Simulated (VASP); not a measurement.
Here is a VASP 6.6.1 calculation.

File INCAR:

```
SYSTEM = Li5NbO5
PREC = Accurate ; ENCUT = 750
EDIFF = 1E-6 ; ISMEAR = 0
SIGMA = 0.05 ; LREAL = .FALSE.
LASPH = .TRUE. ; NELM = 120
ALGO = Normal ; ISIF = 2
LWAVE = .FALSE. ; LCHARG = .FALSE.
GGA = CA ; NBANDS = 40
GGA_COMPAT = .FALSE.
```

KPOINTS

```
Automatic mesh
0
G
  6 6 4
  0 0 0
```

The input POSCAR:

```
Li5NbO5
1.0
    4.6424702133     -1.9413072272      0.0016951997
    4.6424702133      1.9413072272      0.0016951997
   -1.7919024539      0.0000000000      5.2781480157
Li Nb O
5 1 5
Direct
    0.7109411516      0.7109411516      0.3440026628
    0.6906897028      0.6906897028      0.8611561737
    0.0000000000      0.0000000000      0.5000000000
    0.3093102972      0.3093102972      0.1388438263
    0.2890588484      0.2890588484      0.6559973372
    0.0000000000      0.0000000000      0.0000000000
    0.8618568852      0.8618568852      0.1795363857
    0.8410908504      0.8410908504      0.6794328431
    0.5000000000      0.5000000000      0.0000000000
    0.1589091496      0.1589091496      0.3205671569
    0.1381431148      0.1381431148      0.8204636143
```

Potentials or basis: VASP PAW LDA potentials, release 64 (Li_sv, Nb_sv, O).

Command:

```console
$ cat potpaw_LDA.64/Li_sv/POTCAR potpaw_LDA.64/Nb_sv/POTCAR potpaw_LDA.64/O/POTCAR > POTCAR
$ mpirun -np 1 vasp_std > vasp.out
```

(1) What does it give for the largest force?

(2) Estimate the pressure.

## Answers

(1) 3.183 eV/Å.

(2) 15.6 GPa.

Caveat: the cell differs from its parent crystal (atoms shifted along a free coordinate); the stress differs along the axes, from 12 to 20 GPa; forces of over 1 eV/Å act on the atoms, so gaps and moduli don't describe the material at rest.

The LDA single point behind this (11 atoms in its input) took 13 min of wall time on one MPI rank of virtual AMD Turin. The host was shared with other jobs.
